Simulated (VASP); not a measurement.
# Mg (P6_3/mmc) in VASP: notebook, part 2 of 2

VASP 6.6.1. Earlier steps stand in the parts before.

**3. Single point, r2SCAN**

POSCAR reads:

```
Mg
1.0
    3.1792646675      0.0000000000      0.0000000000
   -1.5896323337      2.7533239674      0.0000000000
    0.0000000000      0.0000000000      5.1568903974
Mg
2
Direct
    0.3333333333      0.6666666667      0.2500000000
    0.6666666667      0.3333333333      0.7500000000
```

INCAR.step1 reads:

```
SYSTEM = Mg
PREC = Accurate
ENCUT = 520
ISMEAR = 0
SIGMA = 0.6
LREAL = .False.
LASPH = .True.
NELM = 100
NBANDS = 9
GGA = PE
ALGO = Normal
EDIFF = 1E-4
LWAVE = .True.
LCHARG = .False.
```

INCAR.step2 reads:

```
SYSTEM = Mg
PREC = Accurate
ENCUT = 520
EDIFF = 1E-6
ISMEAR = 0
SIGMA = 0.6
LREAL = .False.
LASPH = .True.
NELM = 100
ALGO = Normal
ISIF = 2
LWAVE = .False.
LCHARG = .False.
METAGGA = R2SCAN
LMIXTAU = .True.
NBANDS = 9
ISTART = 1
```

KPOINTS reads:

```
regular mesh
0
Gamma
  11 11 6
  0 0 0
```

Potentials or basis: VASP PAW PBE potentials, release 64 (Mg).

The run is started by

```bash
> cat potpaw_PBE.64/Mg/POTCAR > POTCAR
> cp INCAR.step1 INCAR
> mpirun -np 1 vasp_std > vasp.out
> cp INCAR.step2 INCAR
> mpirun -np 1 vasp_std > vasp.out
```

OUTCAR:

```text
SYSTEM = Mg
   PREC = Accurate
   ENCUT = 520
   EDIFF = 1E-6
   ISMEAR = 0
   LREAL = .False.
   LASPH = .True.
   NELM = 100
   ISIF = 2
   METAGGA = R2SCAN
   ISTART = 1

 ion  position               nearest neighbor table
   1  0.333  0.667  0.250-   2 3.17   2 3.17   2 3.17   2 3.17   2 3.17   2 3.17
   2  0.667  0.333  0.750-   1 3.17   1 3.17   1 3.17   1 3.17   1 3.17   1 3.17

  LATTYP: Found a hexagonal cell.
 ALAT       =     3.1792646675
 C/A-ratio  =     1.6220387218

  Lattice vectors:

[... 478 lines left out ...]
------------------------ aborting loop because EDIFF is reached ----------------------------------------

  FORCE on cell =-STRESS in cart. coord.  units (eV):
  Direction    XX          YY          ZZ          XY          YZ          ZX
  --------------------------------------------------------------------------------------
  -------------------------------------------------------------------------------------
  Total       -0.0197457     -0.0197457     -0.0369033     -0.0000000      0.0000000     -0.0000000
  in kB       -0.7008278     -0.7008278     -1.3097952     -0.0000000      0.0000000     -0.0000000
  external PRESSURE =      -0.9038169 kB  Pullay stress =       0.0000000 kB

 VOLUME and BASIS-vectors are now :
 -----------------------------------------------------------------------------
  energy-cutoff  :      520.00
  volume of cell :       45.14
      direct lattice vectors                 reciprocal lattice vectors
     3.179264668  0.000000000  0.000000000     0.314538142  0.181598681  0.000000000
    -1.589632334  2.753323967  0.000000000     0.000000000  0.363197361  0.000000000
     0.000000000  0.000000000  5.156890397     0.000000000  0.000000000  0.193915310

 POSITION                                       TOTAL-FORCE (eV/Angst)
 -----------------------------------------------------------------------------------
     -0.00000      1.83555      1.28922         0.000000     -0.000000      0.000000
      1.58963      0.91777      3.86767        -0.000000      0.000000      0.000000
 -----------------------------------------------------------------------------------
    total drift:                                0.000000     -0.000000      0.000000

  FREE ENERGIE OF THE ION-ELECTRON SYSTEM (eV)
  ---------------------------------------------------
  free  energy   TOTEN  =        -8.3671975501 eV

  energy  without entropy=       -8.2404304739  energy(sigma->0) =       -8.30381401
```

OUTCAR.step1:

```text
SYSTEM = Mg
   PREC = Accurate
   ENCUT = 520
   ISMEAR = 0
   LREAL = .False.
   LASPH = .True.
[... 513 lines left out ...]
     -0.00000      1.83555      1.28922         0.000000     -0.000000      0.000000
      1.58963      0.91777      3.86767        -0.000000      0.000000      0.000000
 -----------------------------------------------------------------------------------
    total drift:                                0.000000     -0.000000      0.000000

  FREE ENERGIE OF THE ION-ELECTRON SYSTEM (eV)
  ---------------------------------------------------
  free  energy   TOTEN  =        -3.0892231381 eV

  energy  without entropy=       -2.9479225449  energy(sigma->0) =       -3.01857284
```

Run time: 33 s. Hardware: 1 thread of Intel Xeon 8481C, shared host; peak memory 0.17 GiB.

Results:

```
Free energy            : -8.3672 eV
Pressure               : -0.1 GPa
Band gap on the k mesh : zero (bands 2 and 3 overlap by 2.07 eV)
```

Caveat: so wide a smearing shifts energies and pressures; the PAW data sets were made with another functional, which shifts forces and pressure a little.

**4. Single point, r2SCAN**

POSCAR is that of step 3.

INCAR.step1 reads:

```
SYSTEM = Mg
  PREC = Accurate
  ENCUT = 520
  ISMEAR = 0
  SIGMA = 1.0
  LREAL = .FALSE.
  LASPH = .TRUE.
  NELM = 100
  NBANDS = 9
  GGA = PE
  ALGO = Normal
  EDIFF = 1E-4
  LWAVE = .TRUE.
  LCHARG = .FALSE.
```

INCAR.step2 reads:

```
SYSTEM = Mg
  PREC = Accurate
  ENCUT = 520
  EDIFF = 1E-7
  ISMEAR = 0
  SIGMA = 1.0
  LREAL = .FALSE.
  LASPH = .TRUE.
  NELM = 100
  ALGO = Normal
  ISIF = 2
  LWAVE = .FALSE.
  LCHARG = .FALSE.
  METAGGA = R2SCAN
  LMIXTAU = .TRUE.
  NBANDS = 9
  ISTART = 1
```

KPOINTS reads:

```
Automatic mesh
0
G
  11 11 6
  0 0 0
```

Potentials or basis: VASP PAW PBE potentials, release 64 (Mg).

The run is started by

```bash
> cat potpaw_PBE.64/Mg/POTCAR > POTCAR
> cp INCAR.step1 INCAR
> mpirun -np 1 vasp_std > vasp.out
> cp INCAR.step2 INCAR
> mpirun -np 1 vasp_std > vasp.out
```

OUTCAR:

```text
SYSTEM = Mg
   PREC = Accurate
   ENCUT = 520
   EDIFF = 1E-7
   ISMEAR = 0
   LREAL = .FALSE.
   LASPH = .TRUE.
   NELM = 100
   ISIF = 2
   METAGGA = R2SCAN
   ISTART = 1

 ion  position               nearest neighbor table
   1  0.333  0.667  0.250-   2 3.17   2 3.17   2 3.17   2 3.17   2 3.17   2 3.17
   2  0.667  0.333  0.750-   1 3.17   1 3.17   1 3.17   1 3.17   1 3.17   1 3.17

  LATTYP: Found a hexagonal cell.
 ALAT       =     3.1792646675
 C/A-ratio  =     1.6220387218

  Lattice vectors:

 A1 = (   3.1792646675,   0.0000000000,   0.0000000000)
 A2 = (  -1.5896323337,   2.7533239674,   0.0000000000)
 A3 = (   0.0000000000,   0.0000000000,   5.1568903974)

Analysis of symmetry for initial positions (statically):
=====================================================================
 Subroutine PRICEL returns:
 Original cell was already a primitive cell.

 Routine SETGRP: Setting up the symmetry group for a
 hexagonal supercell.

 Subroutine GETGRP returns: Found 24 space group operations
 (whereof 12 operations were pure point group operations)
 out of a pool of 24 trial point group operations.

The static configuration has the point symmetry D_3d.
[... 172 lines left out ...]
  band No.  band energies     occupation
      1      -4.7323      2.00000
      2       0.8041      1.99298
      3       1.5482      1.89977
      4      14.5305      0.00000
      5      14.5305      0.00000
      6      14.7259      0.00000
      7      14.7260      0.00000
      8      15.4484      0.00000
      9      17.3533      0.00000
[... 265 lines left out ...]
 k-point    24 :       0.1818    0.0909    0.1667
  band No.  band energies     occupation
      1      -3.3472      2.00000
      2       0.5310      1.99795
      3       4.3426      0.02099
      4       7.7871      0.00000
      5       9.4870      0.00000
      6      11.4853      0.00000
      7      13.0733      0.00000
      8      14.5040      0.00000
      9      15.1639      0.00000

 [... further k-points ...]

------------------------ aborting loop because EDIFF is reached ----------------------------------------

  FORCE on cell =-STRESS in cart. coord.  units (eV):
  Direction    XX          YY          ZZ          XY          YZ          ZX
  --------------------------------------------------------------------------------------
  -------------------------------------------------------------------------------------
  Total        0.0699235      0.0699235      0.0508856      0.0000000      0.0000000      0.0000000
  in kB        2.4817729      2.4817729      1.8060662      0.0000000      0.0000000      0.0000000
  external PRESSURE =       2.2565373 kB  Pullay stress =       0.0000000 kB

 VOLUME and BASIS-vectors are now :
 -----------------------------------------------------------------------------
  energy-cutoff  :      520.00
  volume of cell :       45.14
      direct lattice vectors                 reciprocal lattice vectors
     3.179264668  0.000000000  0.000000000     0.314538142  0.181598681  0.000000000
    -1.589632334  2.753323967  0.000000000     0.000000000  0.363197361  0.000000000
     0.000000000  0.000000000  5.156890397     0.000000000  0.000000000  0.193915310

 POSITION                                       TOTAL-FORCE (eV/Angst)
 -----------------------------------------------------------------------------------
     -0.00000      1.83555      1.28922         0.000000     -0.000000      0.000000
      1.58963      0.91777      3.86767        -0.000000      0.000000      0.000000
 -----------------------------------------------------------------------------------
    total drift:                                0.000000     -0.000000      0.000000

  FREE ENERGIE OF THE ION-ELECTRON SYSTEM (eV)
  ---------------------------------------------------
  free  energy   TOTEN  =        -8.4869974768 eV

  energy  without entropy=       -8.1008367622  energy(sigma->0) =       -8.29391712
```

OUTCAR.step1:

```text
SYSTEM = Mg
   PREC = Accurate
   ENCUT = 520
   ISMEAR = 0
   LREAL = .FALSE.
   LASPH = .TRUE.
[... 513 lines left out ...]
     -0.00000      1.83555      1.28922        -0.000000      0.000000      0.000000
      1.58963      0.91777      3.86767         0.000000     -0.000000      0.000000
 -----------------------------------------------------------------------------------
    total drift:                                0.000000     -0.000000      0.000000

  FREE ENERGIE OF THE ION-ELECTRON SYSTEM (eV)
  ---------------------------------------------------
  free  energy   TOTEN  =        -3.2206226937 eV

  energy  without entropy=       -2.8005122617  energy(sigma->0) =       -3.01056748
```

Wall time 58 s (1 thread of Intel Xeon 8481C, shared host); peak memory 0.18 GiB.

Results:

```
Free energy            : -8.4870 eV
Pressure               : 0.2 GPa
Band gap on the k mesh : zero (bands 2 and 3 overlap by 2.07 eV)
```

Levels at points of the mesh, in eV from the Fermi level:
```
           k point  band 1  band 2  band 3  band 4  band 5  band 6  band 7
(0.00, 0.00, 0.00)   -7.44   -1.91   -1.16   11.82   11.82   12.02   12.02
(0.00, 0.00, 0.50)   -5.94   -5.94    5.48    5.48   12.59   12.59   12.59
```

Caveat: so wide a smearing shifts energies and pressures; the PAW data sets were made with another functional, which shifts forces and pressure a little.

**5. Summary**

```csv
smearing,gap on the mesh (eV),pressure (GPa)
gaussian 0.1 eV,none,-0.3
gaussian 0.6 eV,none,-0.1
gaussian 1 eV,none,0.2
```

Alike in all rows: task single point; level r2SCAN; potentials or basis VASP PAW PBE potentials, release 64 (Mg); no spin polarisation; cell as given; k mesh 11 × 11 × 6; cutoff (eV) 520.

Caveats: the PAW data sets were made with another functional, which shifts forces and pressure a little; so wide a smearing shifts energies and pressures (at least some runs).

Total energies depend on the potentials used, so only differences within one code and one set of settings carry meaning.
